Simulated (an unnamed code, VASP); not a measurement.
**BaTiO3: VASP beside the unnamed code**

```xyz
5
Lattice="2.8401 1.6397 2.3314 -2.8401 1.6397 2.3314 0.0000 -3.2795 2.3314" Properties=species:S:1:pos:R:3 pbc="T T T"
Ba    0.0000    0.0000    0.0015
Ti    0.0000    0.0000    3.5782
O    -1.3970    0.8066    4.5679
O     0.0000   -1.6131    4.5679
O     1.3970    0.8066    4.5679
```

Change from the starting cell: polar distortion scaled by 0.85.

Alike in both runs: task single point; functional r2SCAN; k mesh 9 × 9 × 9; no spin polarisation.

|  | VASP | unnamed code |
| --- | --- | --- |
| version | VASP 6.6.1 | unnamed code |
| potentials or method | VASP PAW PBE potentials, release 64 (Ba_sv, Ti_sv, O) | scalar-relativistic, plane waves, PAW |
| plane-wave cutoff (eV) | 660 | 600 |
| occupations | gaussian, width 0.01 eV | fixed |
| valence electrons in the cell | 40 | 40 |

```csv
,VASP,unnamed code,unnamed code less VASP
gap on the k mesh at the Fermi level (eV),2.69,2.72,+0.025
least direct gap on the mesh (eV),3.05,3.03,-0.021
pressure (GPa),0.6,-1.1,-1.66
"traceless stress, the component that is largest in VASP (GPa)",-0.25,-0.18,+0.075
rms of the force components (eV/Å),0.026,0.076,+0.0496
```

VASP's potentials were made for PBE, not for r2SCAN. Atom by atom the forces differ by 0.051 eV/Å (rms over components).

Spin-orbit coupling is off throughout.

How long it took:

- unnamed code: 11 s of wall time on 4 threads of an Intel Xeon 6975P-C (Granite Rapids), started by `dft run input.yaml --threads 4 --pin off --max-ram 10240MiB --backend cpu --events-out ev --progress --plain --runs-dir out`.

Each run was timed once on a host shared with other jobs, which can slow it. A time includes anything else that the run computed. The unnamed code was a development build. These times show the scale of the cost.
